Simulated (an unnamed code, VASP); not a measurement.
## SnO in VASP and in the unnamed code

The input INCAR:

```
SYSTEM = SnO
PREC = Accurate
ENCUT = 520
EDIFF = 1E-6
ISMEAR = 0
SIGMA = 0.15
LREAL = .FALSE.
LASPH = .TRUE.
NELM = 60
ALGO = Normal
ISIF = 2
LWAVE = .FALSE.
LCHARG = .FALSE.
GGA = PS
NBANDS = 28
```

Contents of KPOINTS:

```
regular mesh
0
G
  10 10 8
  0 0 0
```

POSCAR

```
SnO
1.0
    3.5383000000      0.0000000000      0.0000000000
    0.0000000000      3.5383000000      0.0000000000
    0.0000000000      0.0000000000      4.1799000000
Sn O
2 2
Direct
    0.0000000000      0.5000000000      0.2425296443
    0.5000000000      0.0000000000      0.7574703557
    0.0000000000      0.0000000000      0.0000000000
    0.5000000000      0.5000000000      0.0000000000
```

Input for the unnamed code:

```yaml
crystal:
  lattice:
    - [3.5383, 0.0, 0.0]
    - [0.0, 3.5383, 0.0]
    - [0.0, 0.0, 4.1799]
  atoms:
    - { symbol: Sn, position: [0.0, 0.5, 0.2425296443] }
    - { symbol: Sn, position: [0.5, 0.0, 0.7574703557] }
    - { symbol: O, position: [0.0, 0.0, 0.0] }
    - { symbol: O, position: [0.5, 0.5, 0.0] }
basis:
  ecutwfc: 520.0
kpoints:
  mp_grid: { grid: [10, 10, 8] }
hamiltonian:
  xc: pbesol
scf:
  occupations: { method: gaussian, width: 0.15 }
output:
  forces: true
  stress: true
  eigenvalues: true
  write_density: true
  write_potential: true
  elf: true
  volumetric_format: npy
```

Alike in both runs: task single point; functional PBEsol; k mesh 10 × 10 × 8; occupations gaussian, width 0.15 eV; no spin polarisation.

```csv
,VASP,unnamed code
version,VASP 6.6.1,unnamed code
potentials or method,"VASP PAW PBE potentials, release 64 (Sn_d, O)","scalar-relativistic, plane waves, PAW"
plane-wave cutoff (eV),520,520
valence electrons in the cell,40,40
```

|  | VASP | unnamed code | unnamed code less VASP |
| --- | --- | --- | --- |
| gap on the k mesh at the Fermi level (eV) | none | none | - |
| rms of the force components (eV/Å) | 2.210 | 2.150 | -0.0597 |

VASP's potentials were made for PBE, not for PBEsol. Atom by atom the forces differ by 0.060 eV/Å (rms over components). A gap of «none» marks a metal or a gap that the smearing closes. With one functional, cell and mesh, what is left measures potentials, basis and numerics.

Cost of the runs:

- unnamed code: 12 s of wall time on 1 thread of an Intel Xeon Platinum 8259CL (Skylake/Cascade Lake), started by `dft run input.yaml --threads 1 --pin off --max-ram 2048MiB --backend cpu --events-out ev --progress --plain --runs-dir out`.

Each time is that of a single run on a shared host, so it is rough. A run may also have computed things that aren't shown. The unnamed code was a development build. These times show the scale of the cost.
